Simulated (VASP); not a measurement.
# BN (P6_3mc) in VASP: notebook

The runs below take BN through single point, with PBE.

Everything below comes from runs of VASP 6.6.1. Logs are shortened: lines on timing, memory, paths and dates and some standing lists are left out, and cuts for length are marked.

**1. The cell of the first run**

It takes space group P6_3mc (No. 186, hexagonal). The conventional cell has a = 2.513 Å, b = 2.513 Å, c = 4.364 Å, α = 90.00°, β = 90.00°, γ = 120.00°. B (site symmetry 3m) has 4 N at 1.55 to 1.63 Å within 2.1 Å. Within 2.1 Å of N (site symmetry 3m) lie 4 B at 1.55 to 1.63 Å.

**2. Single point, PBE**

Input file INCAR:

```
SYSTEM = BN
PREC = Accurate
ENCUT = 600
EDIFF = 1E-6
ISMEAR = 0
SIGMA = 0.05
LREAL = .FALSE.
LASPH = .TRUE.
NELM = 120
ALGO = Normal
ISIF = 2
LWAVE = .FALSE.
LCHARG = .FALSE.
GGA = PE
NBANDS = 16
GGA_COMPAT = .FALSE.
```

Input file KPOINTS:

```
regular mesh
0
G
  12 12 6
  0 0 0
```

Input file POSCAR:

```
BN
1.0
    2.5133699851      0.0000000000      0.0000000000
   -1.2566849926      2.1766422562      0.0000000000
    0.0000000000      0.0000000000      4.3641835524
B N
2 2
Direct
    0.6666666667      0.3333333333      0.9998058548
    0.3333333333      0.6666666667      0.4998058548
    0.6666666667      0.3333333333      0.6251941452
    0.3333333333      0.6666666667      0.1251941452
```

Potentials or basis: VASP PAW PBE potentials, release 64 (B, N).

Started as:

```sh
$ cat potpaw_PBE.64/B/POTCAR potpaw_PBE.64/N/POTCAR > POTCAR
$ mpirun -np 1 vasp_std > vasp.out
```

OUTCAR:

```text
SYSTEM = BN
   PREC = Accurate
   ENCUT = 600
   EDIFF = 1E-6
   ISMEAR = 0
   LREAL = .FALSE.
   LASPH = .TRUE.
   NELM = 120
   ISIF = 2
   GGA = PE

 ion  position               nearest neighbor table
   1  0.667  0.333  1.000-   4 1.55   4 1.55   4 1.55   3 1.63
   2  0.333  0.667  0.500-   3 1.55   3 1.55   3 1.55   4 1.63
   3  0.667  0.333  0.625-   2 1.55   2 1.55   2 1.55   1 1.63
   4  0.333  0.667  0.125-   1 1.55   1 1.55   1 1.55   2 1.63

  LATTYP: Found a hexagonal cell.
 ALAT       =     2.5133699851
 C/A-ratio  =     1.7363872324

  Lattice vectors:

 A1 = (   2.5133699851,   0.0000000000,   0.0000000000)
 A2 = (  -1.2566849926,   2.1766422562,   0.0000000000)
 A3 = (   0.0000000000,   0.0000000000,   4.3641835524)

Analysis of symmetry for initial positions (statically):
=====================================================================
 Subroutine PRICEL returns:
 Original cell was already a primitive cell.

 Routine SETGRP: Setting up the symmetry group for a
 hexagonal supercell.

 Subroutine GETGRP returns: Found 12 space group operations
 (whereof  6 operations were pure point group operations)
 out of a pool of 24 trial point group operations.

The static configuration has the point symmetry C_3v.
 The point group associated with its full space group is C_6v.

Analysis of symmetry for dynamics (positions and initial velocities):
=====================================================================
 Subroutine PRICEL returns:
 Original cell was already a primitive cell.

 Routine SETGRP: Setting up the symmetry group for a
 hexagonal supercell.

 Subroutine GETGRP returns: Found 12 space group operations
 (whereof  6 operations were pure point group operations)
 out of a pool of 24 trial point group operations.

The dynamic configuration has the point symmetry C_3v.
 The point group associated with its full space group is C_6v.

 Subroutine INISYM returns: Found 12 space group operations
 (whereof  6 operations are pure point group operations),
 and found     1 'primitive' translations

----------------------------------------------------------------------------------------

                                     Primitive cell

  volume of cell :      23.8752

  direct lattice vectors                    reciprocal lattice vectors
     2.513369985  0.000000000  0.000000000     0.397872182  0.229711611  0.000000000
    -1.256684993  2.176642256  0.000000000     0.000000000  0.459423223  0.000000000
     0.000000000  0.000000000  4.364183552     0.000000000  0.000000000  0.229137933

  length of vectors
     2.513369985  2.513369985  4.364183552     0.459423223  0.459423223  0.229137933

  position of ions in fractional coordinates (direct lattice)
     0.666666667  0.333333333  0.999805855
     0.333333333  0.666666667  0.499805855
     0.666666667  0.333333333  0.625194145
     0.333333333  0.666666667  0.125194145

  ion indices of the primitive-cell ions
   primitive index   ion index
                 1           1
                 2           2
                 3           3
                 4           4

----------------------------------------------------------------------------------------

 KPOINTS: regular mesh

Automatic generation of k-mesh.
 Grid dimensions read from file:
 generate k-points for:   12   12    6

 Generating k-lattice:

  Cartesian coordinates                     Fractional coordinates (reciprocal lattice)
     0.033156015  0.019142634  0.000000000     0.083333333  0.000000000  0.000000000
     0.000000000  0.038285269  0.000000000     0.000000000  0.083333333  0.000000000
     0.000000000  0.000000000  0.038189656     0.000000000  0.000000000  0.166666667

  Length of vectors
     0.038285269  0.038285269  0.038189656

  Shift w.r.t. Gamma in fractional coordinates (k-lattice)
     0.000000000  0.000000000  0.000000000

 Subroutine IBZKPT returns following result:
 ===========================================

 Found     76 irreducible k-points:

 Following reciprocal coordinates:
            Coordinates               Weight
  0.000000  0.000000  0.000000      1.000000
  0.083333  0.000000  0.000000      6.000000
  0.166667  0.000000  0.000000      6.000000
  0.250000  0.000000  0.000000      6.000000
  0.333333  0.000000  0.000000      6.000000
  0.416667  0.000000  0.000000      6.000000
[... 16 lines left out ...]
  0.250000  0.000000  0.166667     12.000000
  0.333333  0.000000  0.166667     12.000000
 [... further k-points ...]
   k-points           NKPTS =     76   k-points in BZ     NKDIM =     76   number of bands    NBANDS=     16
   number of dos      NEDOS =    301   number of ions     NIONS =      4
   total plane-waves  NPLWV =  14400
   dimension x,y,z NGX =    20 NGY =   20 NGZ =   36
   dimension x,y,z NGXF=    40 NGYF=   40 NGZF=   72
   ions per type =               2   2
   NGX,Y,Z   is equivalent  to a cutoff of  13.23, 13.23, 13.71 a.u.
[... 38 lines left out ...]
   AEXX    =    0.0000 exact exchange contribution
   IVDW    =     0    specifies the selected vdW correction
   LEPSILON=     F    determine dielectric tensor
   LRPA    =     F    only Hartree local field effects (RPA)
 non-spin polarized calculation
 Gauss-broadening in eV      SIGMA  =   0.05
  energy-cutoff  :      600.00
  volume of cell :       23.88
 maximum number of plane-waves:       825
 NGX is ok and might be reduce to    20

 number of electron      15.9999998 magnetization

 Free energy of the ion-electron system (eV)
  ---------------------------------------------------
  ext. energy  EPLUGINS =         0.00000000
  ---------------------------------------------------
  free energy    TOTEN  =       -34.72941804 eV

  energy without entropy =      -34.72941804  energy(sigma->0) =      -34.72941804

 E-fermi :   7.7725     XC(G=0): -12.7646

 val. band max:        7.4847948964   @ k =   0.0000   0.0000   0.0000
 cond. band min:      12.5153561246   @ k =   0.3333   0.3333   0.0000
 fundamental gap:      5.0305612281
 Fermi energy:         7.7725428453

 k-point     1 :       0.0000    0.0000    0.0000
  band No.  band energies     occupation
      1     -12.8675      2.00000
      2      -9.1854      2.00000
      3      -3.4779      2.00000
      4       5.7205      2.00000
      5       5.7205      2.00000
      6       6.9919      2.00000
[... 8 lines left out ...]
     15      19.3371      0.00000
     16      22.8777      0.00000

 k-point     2 :       0.0833    0.0000    0.0000
  band No.  band energies     occupation
      1     -12.7121      2.00000
      2      -9.0602      2.00000
      3      -3.3213      2.00000
      4       5.0113      2.00000
      5       5.4312      2.00000
      6       6.8333      2.00000
[... 8 lines left out ...]
     15      19.7813      0.00000
     16      22.6803      0.00000

 k-point     3 :       0.1667    0.0000    0.0000
  band No.  band energies     occupation
      1     -12.2505      2.00000
      2      -8.6982      2.00000
      3      -2.8572      2.00000
      4       3.2964      2.00000
      5       4.7520      2.00000
      6       5.4034      2.00000
[... 8 lines left out ...]
     15      20.9285      0.00000
     16      22.2113      0.00000

 k-point     4 :       0.2500    0.0000    0.0000
  band No.  band energies     occupation
      1     -11.5005      2.00000
      2      -8.1533      2.00000
      3      -2.1077      2.00000
      4       1.2415      2.00000
      5       3.5583      2.00000
      6       3.9907      2.00000
[... 8 lines left out ...]
     15      22.3895      0.00000
     16      22.6301      0.00000
[... 324 lines left out ...]
 k-point    22 :       0.1667    0.0000    0.1667
  band No.  band energies     occupation
      1     -12.1010      2.00000
      2      -9.1402      2.00000
      3      -2.1514      2.00000
      4       3.4170      2.00000
      5       4.8649      2.00000
      6       5.0348      2.00000
[... 8 lines left out ...]
     15      20.6705      0.00000
     16      22.1236      0.00000

 k-point    23 :       0.2500    0.0000    0.1667
  band No.  band energies     occupation
      1     -11.3557      2.00000
      2      -8.5510      2.00000
      3      -1.5071      2.00000
      4       1.4124      2.00000
      5       3.2199      2.00000
      6       4.1105      2.00000
[... 8 lines left out ...]
     15      22.0868      0.00000
     16      22.6973      0.00000

 k-point    24 :       0.3333    0.0000    0.1667
  band No.  band energies     occupation
      1     -10.3697      2.00000
      2      -7.8856      2.00000
      3      -1.1756      2.00000
      4       0.0412      2.00000
      5       1.3662      2.00000
      6       3.4737      2.00000
[... 8 lines left out ...]
     15      23.4031      0.00000
     16      23.5260      0.00000

 [... further k-points ...]

------------------------ aborting loop because EDIFF is reached ----------------------------------------

  FORCE on cell =-STRESS in cart. coord.  units (eV):
  Direction    XX          YY          ZZ          XY          YZ          ZX
  --------------------------------------------------------------------------------------
  -------------------------------------------------------------------------------------
  Total        2.3841624      2.3841624     -4.3327572     -0.0000000      0.0000000      0.0000000
  in kB      159.9926103    159.9926103   -290.7558399     -0.0000000      0.0000000      0.0000000
  external PRESSURE =       9.7431269 kB  Pullay stress =       0.0000000 kB

 VOLUME and BASIS-vectors are now :
 -----------------------------------------------------------------------------
  energy-cutoff  :      600.00
  volume of cell :       23.88
      direct lattice vectors                 reciprocal lattice vectors
     2.513369985  0.000000000  0.000000000     0.397872182  0.229711611  0.000000000
    -1.256684993  2.176642256  0.000000000     0.000000000  0.459423223  0.000000000
     0.000000000  0.000000000  4.364183552     0.000000000  0.000000000  0.229137933

 POSITION                                       TOTAL-FORCE (eV/Angst)
 -----------------------------------------------------------------------------------
      1.25668      0.72555      4.36334         0.000000     -0.000000      0.073224
     -0.00000      1.45109      2.18124        -0.000000     -0.000000      0.073224
      1.25668      0.72555      2.72846         0.000000     -0.000000     -0.073224
     -0.00000      1.45109      0.54637        -0.000000      0.000000     -0.073224
 -----------------------------------------------------------------------------------
    total drift:                               -0.000000     -0.000000      0.000524

  FREE ENERGIE OF THE ION-ELECTRON SYSTEM (eV)
  ---------------------------------------------------
  free  energy   TOTEN  =       -34.7294180435 eV

  energy  without entropy=      -34.7294180435  energy(sigma->0) =      -34.72941804
```

It took 27 s on 1 thread of Intel Xeon 8481C, shared host; peak memory 0.15 GiB.

What came out:

```
Free energy            : -34.7294 eV
Pressure               : 1.0 GPa
Largest force          : 0.073 eV/Å
Band gap on the k mesh : 5.03 eV (least direct gap 6.95 eV)
```

Forces in eV/Å, atoms in the order of the input:
```
B    0.000  0.000  0.073
B    0.000  0.000  0.073
N    0.000  0.000 -0.073
N    0.000  0.000 -0.073
```

Levels at points of the mesh, in eV from the valence-band top:
```csv
k point,band 6,band 7,band 8,band 9,band 10,band 11
"(0.00, 0.00, 0.00)",-0.49,0.00,0.00,6.95,8.76,8.76
"(0.50, 0.00, 0.00)",-4.70,-4.29,-2.28,7.11,7.56,10.86
"(0.00, 0.00, 0.50)",-0.97,-0.97,-0.97,9.96,9.96,10.16
"(0.50, 0.00, 0.50)",-3.78,-3.65,-3.65,6.29,6.29,9.80
```

Caveat: the stress differs along the axes, from -29 to 16 GPa. A k mesh can miss the band edges.

**3. Single point, PBE**

Input file INCAR:

```
SYSTEM = BN
ALGO = Normal ; EDIFF = 1E-6
ENCUT = 600 ; GGA = PE
GGA_COMPAT = .FALSE. ; ISIF = 2
ISMEAR = 0 ; LASPH = .TRUE.
LCHARG = .FALSE. ; LREAL = .FALSE.
LWAVE = .FALSE. ; NBANDS = 16
NELM = 120 ; PREC = Accurate
SIGMA = 0.05
```

Input file KPOINTS:

```
k-points
0
G
  12 12 6
  0 0 0
```

Input file POSCAR:

```
BN
1.0
    2.6967863968      0.0000000000      0.0000000000
   -1.3483931984      2.3354855282      0.0000000000
    0.0000000000      0.0000000000      3.7907291883
B N
2 2
Direct
    0.6666666667      0.3333333333      0.9998058548
    0.3333333333      0.6666666667      0.4998058548
    0.6666666667      0.3333333333      0.6251941452
    0.3333333333      0.6666666667      0.1251941452
```

Potentials or basis: VASP PAW PBE potentials, release 64 (B, N).

Started as:

```sh
$ cat potpaw_PBE.64/B/POTCAR potpaw_PBE.64/N/POTCAR > POTCAR
$ mpirun -np 1 vasp_std > vasp.out
```

Run time: 30 s. Hardware: 1 thread of Intel Xeon 8481C, shared host; peak memory 0.16 GiB.

Results (log left out):

| Item | Value |
| --- | --- |
| Free energy | -33.5094 eV |
| Pressure | 14.9 GPa |
| Largest force | 1.614 eV/Å |
| Band gap on the k mesh | 4.90 eV (least direct gap 6.23 eV) |

Forces on the atoms (eV/Å):
```
B    0.000  0.000  1.614
B    0.000  0.000  1.614
N    0.000  0.000 -1.614
N    0.000  0.000 -1.614
```

Stress tensor (GPa, compression positive):
```
-41.61   0.00   0.00
  0.00 -41.61   0.00
  0.00   0.00 127.82
```

Levels at points of the mesh, in eV from the valence-band top:
```csv
k point,band 6,band 7,band 8,band 9,band 10,band 11
"(0.00, 0.00, 0.00)",-0.55,0.00,0.00,6.23,6.84,6.84
"(0.50, 0.00, 0.00)",-5.99,-4.78,-1.35,4.90,8.73,9.36
"(0.00, 0.00, 0.50)",-1.99,-1.99,-1.99,7.16,7.16,8.78
"(0.50, 0.00, 0.50)",-4.17,-2.73,-2.73,6.20,6.20,11.67
```

Caveat: the stress differs along the axes, from -42 to 128 GPa; forces of over 1 eV/Å act on the atoms, so gaps and moduli don't describe the material at rest.

**4. Single point, PBE**

Input file INCAR:

```
  PREC = Accurate
  ENCUT = 600
  EDIFF = 1E-6
  ISMEAR = 0
  SIGMA = 0.05
  LREAL = F
  LASPH = T
  NELM = 120
  ALGO = Normal
  ISIF = 2
  LWAVE = F
  LCHARG = F
  GGA = PE
  NBANDS = 16
  GGA_COMPAT = F
```

Input file KPOINTS:

```
regular mesh
0
Gamma
  12 12 6
```

Input file POSCAR:

```
BN
1.0
    2.4746966041      0.0000000000      0.0000000000
   -1.2373483020      2.1431501258      0.0000000000
    0.0000000000      0.0000000000      4.5016521391
B N
2 2
Direct
    0.6666666667      0.3333333333      0.9998058548
    0.3333333333      0.6666666667      0.4998058548
    0.6666666667      0.3333333333      0.6251941452
    0.3333333333      0.6666666667      0.1251941452
```

Started as:

```sh
$ cat potpaw_PBE.64/B/POTCAR potpaw_PBE.64/N/POTCAR > POTCAR
$ mpirun -np 1 vasp_std > vasp.out
```

Run time: 31 s. Hardware: 1 thread of Intel Xeon (Emerald Rapids), shared host; peak memory 0.15 GiB.

It converged, with:

| Property | Result |
| --- | --- |
| Free energy | -34.4260 eV |
| Pressure | 4.0 GPa |
| Largest force | 0.326 eV/Å |
| Band gap on the k mesh | 4.83 eV (least direct gap 5.44 eV) |

Forces on the atoms (eV/Å):
```
B    0.000  0.000  0.326
B    0.000  0.000  0.326
N    0.000  0.000 -0.326
N    0.000  0.000 -0.326
```

Stress tensor (GPa, compression positive):
```
 32.60   0.00   0.00
  0.00  32.60   0.00
  0.00   0.00 -53.12
```

Levels at points of the mesh, in eV from the valence-band top:
```
           k point  band 5  band 6  band 7  band 8  band 9  band 10  band 11  band 12
(0.00, 0.00, 0.00)   -1.48   -0.84    0.00    0.00    5.44     9.15     9.15    11.23
(0.50, 0.00, 0.00)   -6.71   -4.51   -4.26   -2.46    7.11     7.44    10.25    11.12
(0.00, 0.00, 0.50)   -0.80   -0.80   -0.80   -0.80   10.08    10.08    10.40    10.40
(0.50, 0.00, 0.50)   -4.01   -4.01   -3.61   -3.61    5.87     5.87     9.77     9.77
```

Caveat: the stress differs along the axes, from -53 to 33 GPa.

**5. Single point, PBE**

Input file INCAR:

```
PREC = Accurate
ENCUT = 600
EDIFF = 1E-6
ISMEAR = 0
SIGMA = 0.05
LREAL = False
LASPH = True
NELM = 120
ALGO = Normal
ISIF = 2
LWAVE = False
LCHARG = True
GGA = PE
LELF = True
LVHAR = True
NBANDS = 16
GGA_COMPAT = False
```

Input file KPOINTS:

```
Automatic mesh
0
Gamma
  12 12 6
```

Input file POSCAR:

```
BN
1.0
    2.4039519092      0.0000000000      0.0000000000
   -1.2019759546      2.0818834228      0.0000000000
    0.0000000000      0.0000000000      4.7705044598
B N
2 2
Direct
    0.6666666667      0.3333333333      0.9998058548
    0.3333333333      0.6666666667      0.4998058548
    0.6666666667      0.3333333333      0.6251941452
    0.3333333333      0.6666666667      0.1251941452
```

Started as:

```sh
$ cat potpaw_PBE.64/B/POTCAR potpaw_PBE.64/N/POTCAR > POTCAR
$ mpirun -np 1 vasp_std > vasp.out
```

Wall time 34 s (1 thread of Intel Xeon 8481C, shared host); peak memory 0.15 GiB.

The run converged. Its results:

| Quantity | Value |
| --- | --- |
| Free energy | -33.3736 eV |
| Pressure | 14.6 GPa |
| Largest force | 1.181 eV/Å |
| Band gap on the k mesh | 2.71 eV |

Forces on the atoms (eV/Å):
```
B    0.000  0.000  1.181
B    0.000  0.000  1.181
N    0.000  0.000 -1.181
N    0.000  0.000 -1.181
```

Stress tensor (GPa, compression positive):
```
 66.83   0.00   0.00
  0.00  66.83   0.00
  0.00   0.00 -89.80
```

Levels at points of the mesh, in eV from the valence-band top:
```csv
k point,band 6,band 7,band 8,band 9,band 10,band 11
"(0.00, 0.00, 0.00)",-1.03,0.00,0.00,2.71,9.79,9.79
"(0.50, 0.00, 0.00)",-4.34,-4.26,-2.78,6.00,7.52,8.42
"(0.00, 0.00, 0.50)",-0.55,-0.55,-0.55,8.75,8.75,10.78
"(0.50, 0.00, 0.50)",-4.45,-3.59,-3.59,4.81,4.81,9.85
```

Caveat: the stress differs along the axes, from -90 to 67 GPa; forces of over 1 eV/Å act on the atoms, so gaps and moduli don't describe the material at rest. A k mesh can miss the band edges.

**6. The runs side by side**

```tsv
cell	gap on the mesh (eV)	pressure (GPa)	largest force (eV/Å)
a = 2.513, b = 2.513, c = 4.364 Å, angles 90.0, 90.0, 120.0°, 4 atoms	5.03	1.0	0.07
a = 2.697, b = 2.697, c = 3.791 Å, angles 90.0, 90.0, 120.0°, 4 atoms	4.90	14.9	1.61
a = 2.475, b = 2.475, c = 4.502 Å, angles 90.0, 90.0, 120.0°, 4 atoms	4.83	4.0	0.33
a = 2.404, b = 2.404, c = 4.771 Å, angles 90.0, 90.0, 120.0°, 4 atoms	2.71	14.6	1.18
```

Alike in all rows: task single point; level PBE; potentials or basis VASP PAW PBE potentials, release 64 (B, N); no spin polarisation; k mesh 12 × 12 × 6; cutoff (eV) 600; smearing gaussian 0.05 eV.

Caveats: forces of over 1 eV/Å act on the atoms, so gaps and moduli don't describe the material at rest (at least some runs); the stress differs along the axes, from -29 to 16 GPa (at least some runs); the stress differs along the axes, from -42 to 128 GPa (at least some runs); the stress differs along the axes, from -53 to 33 GPa (at least some runs); the stress differs along the axes, from -90 to 67 GPa (at least some runs).

Absolute energies hang on the potentials; compare differences alone.
